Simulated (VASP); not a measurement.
# ZrS (Fmmm) in VASP: a series of runs, part 2 of 2

VASP 6.6.1.

## 3. Single point, PBEsol (strain +0.0075 x Voigt [1, -1, 0, 0, 0, 0])

Input file INCAR:

```
PREC = Accurate
ENCUT = 520
EDIFF = 1E-6
ISMEAR = 0
SIGMA = 0.15
LREAL = F
LASPH = T
NELM = 80
ALGO = Fast
ISIF = 2
LWAVE = F
LCHARG = T
GGA = PS
LELF = T
LVHAR = T
NBANDS = 16
```

Input file KPOINTS:

```
Automatic mesh
0
Gamma
  16 16 16
```

Input file POSCAR:

```
ZrS
1.0
    0.0000000000      2.6053125000      2.6250000000
    2.6446875000      0.0000000000      2.6250000000
    2.6446875000      2.6053125000      0.0000000000
Zr S
1 1
Direct
    0.0000000000      0.0000000000      0.0000000000
    0.5000000000      0.5000000000      0.5000000000
```

Potentials or basis: VASP PAW PBE potentials, release 64 (Zr_sv, S).

On the command line:

```console
> cat potpaw_PBE.64/Zr_sv/POTCAR potpaw_PBE.64/S/POTCAR > POTCAR
> mpirun -np 1 vasp_std > vasp.out
```

OUTCAR:

```text
PREC = Accurate
   ENCUT = 520
   EDIFF = 1E-6
   ISMEAR = 0
   LREAL = F
   LASPH = T
   NELM = 80
   ISIF = 2
   GGA = PS

 ion  position               nearest neighbor table
   1  0.000  0.000  0.000-   2 2.61   2 2.61   2 2.62   2 2.62   2 2.64   2 2.64
   2  0.500  0.500  0.500-   1 2.61   1 2.61   1 2.62   1 2.62   1 2.64   1 2.64

  LATTYP: Found a face centered orthorhombic cell.
 ALAT       =     5.2106250000
 B/A-ratio  =     1.0075566751
 C/A-ratio  =     1.0151133501

  Lattice vectors:

 A1 = (  -2.6446875000,   0.0000000000,  -2.6250000000)
 A2 = (  -2.6446875000,   2.6053125000,   0.0000000000)
 A3 = (   0.0000000000,   2.6053125000,  -2.6250000000)

Analysis of symmetry for initial positions (statically):
=====================================================================
 Subroutine PRICEL returns:
 Original cell was already a primitive cell.

 Routine SETGRP: Setting up the symmetry group for a
 face centered orthorhombic supercell.

 Subroutine GETGRP returns: Found  8 space group operations
 (whereof  8 operations were pure point group operations)
 out of a pool of  8 trial point group operations.

The static configuration has the point symmetry D_2h.

Analysis of symmetry for dynamics (positions and initial velocities):
=====================================================================
 Subroutine PRICEL returns:
 Original cell was already a primitive cell.

 Routine SETGRP: Setting up the symmetry group for a
 face centered orthorhombic supercell.

 Subroutine GETGRP returns: Found  8 space group operations
 (whereof  8 operations were pure point group operations)
 out of a pool of  8 trial point group operations.

The dynamic configuration has the point symmetry D_2h.

 Subroutine INISYM returns: Found  8 space group operations
 (whereof  8 operations are pure point group operations),
 and found     1 'primitive' translations

----------------------------------------------------------------------------------------

                                     Primitive cell

  volume of cell :      36.1737

  direct lattice vectors                    reciprocal lattice vectors
     0.000000000  2.605312500  2.625000000    -0.189058254  0.191915557  0.190476190
     2.644687500  0.000000000  2.625000000     0.189058254 -0.191915557  0.190476190
     2.644687500  2.605312500  0.000000000     0.189058254  0.191915557 -0.190476190

  length of vectors
     3.698415637  3.726257771  3.712415008     0.329932998  0.329932998  0.329932998

  position of ions in fractional coordinates (direct lattice)
     0.000000000  0.000000000  0.000000000
     0.500000000  0.500000000  0.500000000

  ion indices of the primitive-cell ions
   primitive index   ion index
                 1           1
                 2           2

----------------------------------------------------------------------------------------

 KPOINTS: Automatic mesh

Automatic generation of k-mesh.
 Grid dimensions read from file:
 generate k-points for:   16   16   16

 Generating k-lattice:

  Cartesian coordinates                     Fractional coordinates (reciprocal lattice)
    -0.011816141  0.011994722  0.011904762     0.062500000  0.000000000  0.000000000
     0.011816141 -0.011994722  0.011904762     0.000000000  0.062500000  0.000000000
     0.011816141  0.011994722 -0.011904762     0.000000000  0.000000000  0.062500000

  Length of vectors
     0.020620812  0.020620812  0.020620812

  Shift w.r.t. Gamma in fractional coordinates (k-lattice)
     0.000000000  0.000000000  0.000000000

 Subroutine IBZKPT returns following result:
 ===========================================

 Found    621 irreducible k-points:

 Following reciprocal coordinates:
            Coordinates               Weight
  0.000000  0.000000  0.000000      1.000000
  0.062500  0.000000 -0.000000      8.000000
  0.125000  0.000000 -0.000000      8.000000
  0.187500  0.000000 -0.000000      8.000000
  0.250000  0.000000 -0.000000      8.000000
  0.312500  0.000000  0.000000      8.000000
[... 16 lines left out ...]
 -0.125000  0.062500  0.000000      8.000000
 -0.062500  0.062500  0.000000      4.000000
 [... further k-points ...]
   k-points           NKPTS =    621   k-points in BZ     NKDIM =    621   number of bands    NBANDS=     16
   number of dos      NEDOS =    301   number of ions     NIONS =      2
   total plane-waves  NPLWV =  21952
   dimension x,y,z NGX =    28 NGY =   28 NGZ =   28
   dimension x,y,z NGXF=    56 NGYF=   56 NGZF=   56
   ions per type =               1   1
   NGX,Y,Z   is equivalent  to a cutoff of  12.59, 12.49, 12.54 a.u.
   NGXF,Y,Z  is equivalent  to a cutoff of  25.17, 24.98, 25.08 a.u.
 SYSTEM =  unknown system
   PREC   = accura    normal or accurate (medium, high low for compatibility)
   ISTART =      0    job   : 0-new  1-cont  2-samecut
   ICHARG =      2    charge: 1-file 2-atom 10-const
   ISPIN  =      1    spin polarized calculation?
   LNONCOLLINEAR =      F non collinear calculations
   LSORBIT =      F    spin-orbit coupling
   LASPH  =      T    aspherical Exc in radial PAW
   ENCUT  =  520.0 eV  38.22 Ry    6.18 a.u.   6.88  6.93  6.90*2*pi/ulx,y,z
   NELM   =     80;   NELMIN=  2; NELMDL= -5     # of ELM steps
   EDIFF  = 0.1E-05   stopping-criterion for ELM
   LREAL  =      F    real-space projection
[... 7 lines left out ...]
   TEBEG  =    0.0;   TEEND  =   0.0 temperature during run
   PSTRESS=    0.0 pullay stress
   NELECT =      18.0000    total number of electrons
   NUPDOWN=      -1.0000    fix difference up-down
   EMIN   =  10.00;   EMAX   =-10.00  energy-range for DOS
   EFERMI =   0.00;   METHOD = LEGACY
   ISMEAR =     0;   SIGMA  =   0.15  broadening in eV -4-tet -1-fermi 0-gaus
   EFERMI_NEDOS =   21; number of points for ismear=-14 and -15
   IALGO  =     68    algorithm
   IMIX   =      4    mixing-type and parameters
     AMIX     =   0.40;   BMIX     =  1.00
     AMIX_MAG =   1.60;   BMIX_MAG =  1.00
  volume/ion in A,a.u.               =      18.09       122.06
  Fermi-wavevector in a.u.,A,eV,Ry     =   1.297282  2.451508 22.897808  1.682941
  Thomas-Fermi vector in A             =   2.428685
   LORBIT       =      0    0 simple, 1 ext, 2 COOP (PROOUT), +10 PAW based schemes
   GGA     = PS    functional components
   LHFCALC =     F    Hartree Fock is set to
   AEXX    =    0.0000 exact exchange contribution
   IVDW    =     0    specifies the selected vdW correction
   LEPSILON=     F    determine dielectric tensor
   LRPA    =     F    only Hartree local field effects (RPA)
 non-spin polarized calculation
 RMM-DIIS sequential band-by-band and
 Gauss-broadening in eV      SIGMA  =   0.15
  energy-cutoff  :      520.00
  volume of cell :       36.17
 maximum number of plane-waves:       992
   NGX = 13   NGY = 13   NGZ = 13

 number of electron      18.0000000 magnetization

 Free energy of the ion-electron system (eV)
  ---------------------------------------------------
  ext. energy  EPLUGINS =         0.00000000
  ---------------------------------------------------
  free energy    TOTEN  =       -16.48422585 eV

  energy without entropy =      -16.46996888  energy(sigma->0) =      -16.47709736

 E-fermi :  10.6087     XC(G=0): -11.4606

 val. band max:       10.6085150242   @ k =  -0.0625   0.0625   0.1250
 cond. band min:      10.6206703842   @ k =  -0.3125   0.1875   0.0625
 fundamental gap:      0.0121553600
 Fermi energy:        10.6087236693

 k-point     1 :       0.0000    0.0000    0.0000
  band No.  band energies     occupation
      1     -39.2802      2.00000
      2     -17.2804      2.00000
      3     -17.2761      2.00000
      4     -17.2719      2.00000
      5      -5.2150      2.00000
      6       7.0728      2.00000
[... 8 lines left out ...]
     15      17.7281      0.00000
     16      22.9640      0.00000
[... 419 lines left out ...]
 k-point    24 :      -0.0625    0.0625    0.0000
  band No.  band energies     occupation
      1     -39.2776      2.00000
      2     -17.3101      2.00000
      3     -17.2845      2.00000
      4     -17.2763      2.00000
      5      -5.0842      2.00000
      6       6.2803      2.00000
[... 8 lines left out ...]
     15      18.1586      0.00000
     16      21.9568      0.00000

 [... further k-points ...]

------------------------ aborting loop because EDIFF is reached ----------------------------------------

  FORCE on cell =-STRESS in cart. coord.  units (eV):
  Direction    XX          YY          ZZ          XY          YZ          ZX
  --------------------------------------------------------------------------------------
  -------------------------------------------------------------------------------------
  Total       -1.7906331     -0.9897712     -1.4243151      0.0000000     -0.0000000      0.0000000
  in kB      -79.3092225    -43.8381203    -63.0845751      0.0000000     -0.0000000      0.0000000
  external PRESSURE =     -62.0773059 kB  Pullay stress =       0.0000000 kB

 VOLUME and BASIS-vectors are now :
 -----------------------------------------------------------------------------
  energy-cutoff  :      520.00
  volume of cell :       36.17
      direct lattice vectors                 reciprocal lattice vectors
     0.000000000  2.605312500  2.625000000    -0.189058254  0.191915557  0.190476190
     2.644687500  0.000000000  2.625000000     0.189058254 -0.191915557  0.190476190
     2.644687500  2.605312500  0.000000000     0.189058254  0.191915557 -0.190476190

 POSITION                                       TOTAL-FORCE (eV/Angst)
 -----------------------------------------------------------------------------------
      0.00000      0.00000      0.00000        -0.000000      0.000000      0.000000
      2.64469      2.60531      2.62500         0.000000      0.000000      0.000000
 -----------------------------------------------------------------------------------
    total drift:                                0.000000      0.000000      0.000000

  FREE ENERGIE OF THE ION-ELECTRON SYSTEM (eV)
  ---------------------------------------------------
  free  energy   TOTEN  =       -16.4842258480 eV

  energy  without entropy=      -16.4699688750  energy(sigma->0) =      -16.47709736
```

It took 10 min on 1 thread of Oxide Virtual Turin-like, shared host; peak memory 0.4 GiB.

What came out:

```yaml
Free_energy: -16.4842 eV
Pressure: -6.2 GPa
Band_gap_on_the_k_mesh: zero (bands 9 and 10 overlap by 2.80 eV)
```

Stress tensor (GPa, compression positive):
```
-7.93  0.00  0.00
 0.00 -4.38  0.00
 0.00  0.00 -6.31
```

Caveat: the cell differs from its parent crystal (strain +0.0075 x Voigt [1, -1, 0, 0, 0, 0]); the cell stands under tension; the PAW data sets were made with another functional, which shifts forces and pressure a little.

## 4. Single point, PBEsol (strain +0.0025 x Voigt [1, -1, 0, 0, 0, 0])

Input file INCAR:

```
SYSTEM = ZrS
  PREC = Accurate
  ENCUT = 520
  EDIFF = 1E-6
  ISMEAR = 0
  SIGMA = 0.15
  LREAL = .FALSE.
  LASPH = .TRUE.
  NELM = 60
  ALGO = Fast
  ISIF = 2
  LWAVE = .FALSE.
  LCHARG = .TRUE.
  GGA = PS
  LELF = .TRUE.
  LVHAR = .TRUE.
  NBANDS = 16
```

Input file KPOINTS:

```
regular mesh
0
G
  16 16 16
  0 0 0
```

Input file POSCAR:

```
ZrS
1.0
    0.0000000000      2.6184375000      2.6250000000
    2.6315625000      0.0000000000      2.6250000000
    2.6315625000      2.6184375000      0.0000000000
Zr S
1 1
Direct
    0.0000000000      0.0000000000      0.0000000000
    0.5000000000      0.5000000000      0.5000000000
```

Potentials or basis: VASP PAW PBE potentials, release 64 (Zr_sv, S).

On the command line:

```console
> cat potpaw_PBE.64/Zr_sv/POTCAR potpaw_PBE.64/S/POTCAR > POTCAR
> mpirun -np 1 vasp_std > vasp.out
```

OUTCAR:

```text
SYSTEM = ZrS
   PREC = Accurate
   ENCUT = 520
   EDIFF = 1E-6
   ISMEAR = 0
   LREAL = .FALSE.
   LASPH = .TRUE.
   NELM = 60
   ISIF = 2
   GGA = PS

 ion  position               nearest neighbor table
   1  0.000  0.000  0.000-   2 2.62   2 2.62   2 2.62   2 2.62   2 2.63   2 2.63
   2  0.500  0.500  0.500-   1 2.62   1 2.62   1 2.62   1 2.62   1 2.63   1 2.63

  LATTYP: Found a face centered orthorhombic cell.
 ALAT       =     5.2368750000
 B/A-ratio  =     1.0025062657
 C/A-ratio  =     1.0050125313

  Lattice vectors:

[... 645 lines left out ...]

  FORCE on cell =-STRESS in cart. coord.  units (eV):
  Direction    XX          YY          ZZ          XY          YZ          ZX
  --------------------------------------------------------------------------------------
  -------------------------------------------------------------------------------------
  Total       -1.5457494     -1.2805410     -1.4170454      0.0000000      0.0000000      0.0000000
  in kB      -68.4596177    -56.7138149    -62.7594515      0.0000000      0.0000000      0.0000000
  external PRESSURE =     -62.6442947 kB  Pullay stress =       0.0000000 kB

 VOLUME and BASIS-vectors are now :
 -----------------------------------------------------------------------------
  energy-cutoff  :      520.00
  volume of cell :       36.18
      direct lattice vectors                 reciprocal lattice vectors
     0.000000000  2.618437500  2.625000000    -0.190001188  0.190953574  0.190476190
     2.631562500  0.000000000  2.625000000     0.190001188 -0.190953574  0.190476190
     2.631562500  2.618437500  0.000000000     0.190001188  0.190953574 -0.190476190

 POSITION                                       TOTAL-FORCE (eV/Angst)
 -----------------------------------------------------------------------------------
      0.00000      0.00000      0.00000        -0.000000      0.000000     -0.000000
      2.63156      2.61844      2.62500         0.000000     -0.000000      0.000000
 -----------------------------------------------------------------------------------
    total drift:                                0.000000      0.000000      0.000000

  FREE ENERGIE OF THE ION-ELECTRON SYSTEM (eV)
  ---------------------------------------------------
  free  energy   TOTEN  =       -16.4868187544 eV

  energy  without entropy=      -16.4725131676  energy(sigma->0) =      -16.47966596
```

OSZICAR:

```text
N       E                     dE             d eps       ncg     rms          rms(c)
DAV:   1     0.120189877119E+03    0.12019E+03   -0.95567E+03 19888   0.110E+03
[... 12 lines left out ...]
RMM:  14    -0.164921875824E+02    0.26011E-03   -0.58818E-04 32038   0.130E-01    0.125E+00
RMM:  15    -0.164893382656E+02    0.28493E-02   -0.10614E-03 31202   0.238E-01    0.870E-01
RMM:  16    -0.164871330456E+02    0.22052E-02   -0.29589E-03 36118   0.402E-01    0.310E-01
RMM:  17    -0.164868106911E+02    0.32235E-03   -0.77745E-04 30991   0.185E-01    0.662E-02
RMM:  18    -0.164868141070E+02   -0.34159E-05   -0.21417E-04 30596   0.107E-01    0.886E-03
RMM:  19    -0.164868183587E+02   -0.42517E-05   -0.33988E-05 29729   0.314E-02    0.141E-02
RMM:  20    -0.164868187544E+02   -0.39563E-06   -0.63029E-06 21885   0.115E-02
   1 F= -.16486819E+02 E0= -.16479666E+02  d E =-.143056E-01
```

Run time: 10 min. Hardware: 1 thread of Oxide Virtual Turin-like, shared host; peak memory 0.4 GiB.

What came out:

```
Free energy            : -16.4868 eV
Pressure               : -6.3 GPa
Band gap on the k mesh : zero (bands 9 and 10 overlap by 2.82 eV)
```

Stress tensor (GPa, compression positive):
```
-6.85  0.00  0.00
 0.00 -5.67  0.00
 0.00  0.00 -6.28
```

Caveat: the cell differs from its parent crystal (strain +0.0025 x Voigt [1, -1, 0, 0, 0, 0]); the cell stands under tension; the PAW data sets were made with another functional, which shifts forces and pressure a little.

## 5. The runs side by side

| cell | further INCAR settings | gap on the mesh (eV) | pressure (GPa) |
| --- | --- | --- | --- |
| a = 3.689, b = 3.736, c = 3.713 Å, angles 59.4, 60.6, 60.0°, 2 atoms | ALGO = Fast; EDIFF = 1e-07; NBANDS = 16 | none | -6.1 |
| a = 3.698, b = 3.726, c = 3.712 Å, angles 59.6, 60.4, 60.0°, 2 atoms | ALGO = Fast; EDIFF = 1e-06; NBANDS = 16 | none | -6.2 |
| a = 3.708, b = 3.717, c = 3.712 Å, angles 59.9, 60.1, 60.0°, 2 atoms | ALGO = Fast; EDIFF = 1e-06; NBANDS = 16 | none | -6.3 |

Alike in all rows: task single point; level PBEsol; potentials or basis VASP PAW PBE potentials, release 64 (Zr_sv, S); no spin polarisation; k mesh 16 × 16 × 16; cutoff (eV) 520; smearing gaussian 0.15 eV.

Caveats: the PAW data sets were made with another functional, which shifts forces and pressure a little; the cell stands under tension (at least some runs); the stress differs along the axes, from -9 to -3 GPa (at least some runs).

Absolute energies hang on the potentials; compare differences alone.
